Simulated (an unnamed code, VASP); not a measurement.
# HfTeSe in VASP and in the unnamed code

INCAR

```
ALGO = Normal
DIPOL = 0.5 0.5 0.401
EDIFF = 1E-6
ENCUT = 400
GGA = PE
GGA_COMPAT = F
IDIPOL = 3
ISIF = 2
ISMEAR = 0
IVDW = 12
LASPH = T
LCHARG = F
LDIPOL = T
LREAL = F
LWAVE = F
NBANDS = 31
NELM = 120
NELMDL = -8
PREC = Accurate
SIGMA = 0.1
```

Contents of KPOINTS:

```
k-points
0
Gamma
  9 9 1
```

File POSCAR:

```
HfTeSe
1.0
    3.8233942313      0.0000000000      0.0000000000
   -1.9116971156      3.3111565330      0.0000000000
    0.0000000000      0.0000000000     24.2266992656
Hf Se Te
2 2 2
Direct
    0.0000000000      0.0000000000      0.2629295963
   -0.3333333333      0.8333333333      0.5491159049
    0.3333333333      0.6666666667      0.3245737088
    0.0000000000      1.5000000000      0.6107600174
    0.6666666667      0.3333333333      0.1857454848
    0.3333333333      1.1666666667      0.4719317934
```

Input for the unnamed code:

```yaml
crystal:
  lattice:
    - [3.8233942313, 0.0, 0.0]
    - [-1.9116971156, 3.311156533, 0.0]
    - [0.0, 0.0, 24.2266992656]
  atoms:
    - { symbol: Hf, position: [0.0, 0.0, 0.2629295963] }
    - { symbol: Se, position: [0.3333333333, 0.6666666667, 0.3245737088] }
    - { symbol: Te, position: [0.6666666667, 0.3333333333, 0.1857454848] }
    - { symbol: Hf, position: [-0.3333333333, 0.8333333333, 0.5491159049] }
    - { symbol: Se, position: [0.0, 1.5, 0.6107600174] }
    - { symbol: Te, position: [0.3333333333, 1.1666666667, 0.4719317934] }
basis:
  ecutwfc: 420
kpoints:
  mp_grid: { grid: [9, 9, 1] }
hamiltonian:
  xc: pbe
  dispersion: d3bj
scf:
  occupations: { method: gaussian, width: 0.1 }
output:
  forces: true
  eigenvalues: true
efield:
  axis: 3
  dipole_correction: true
  ramp_width: 0.04
```

Alike in both runs: task single point; functional PBE; dispersion D3(BJ); k mesh 9 × 9 × 1; occupations gaussian, width 0.1 eV; no spin polarisation.

```csv
,VASP,unnamed code
version,VASP 6.6.1,unnamed code
potentials or method,"VASP PAW PBE potentials, release 64 (Hf_pv, Se, Te), cutoff 400 eV","scalar-relativistic, plane waves, PAW"
valence electrons in the cell,44,116
```

```csv
,VASP,unnamed code,unnamed code less VASP
gap on the k mesh at the Fermi level (eV),none,none,-
rms of the force components (eV/Å),0.024,0.029,+0.0052
```

A gap of «none» marks a metal or a gap that the smearing closes. VASP's potentials hold 44 valence electrons a cell and the unnamed code's 116, so a difference there can come from the potentials and not from the codes.

Spin-orbit coupling is off throughout.

How long it took:

- unnamed code: 29 s of wall time on 1 thread of an Intel Xeon Platinum 8488C (Sapphire Rapids), started by `dft run input.yaml --threads 1 --pin off --max-ram 3072MiB --backend cpu --events-out ev --progress --plain --runs-dir out`.

Each time is that of a single run on a host shared with other jobs, which can slow it. A run may also have computed things that aren't shown. The unnamed code was a development build. These times show the scale of the cost.
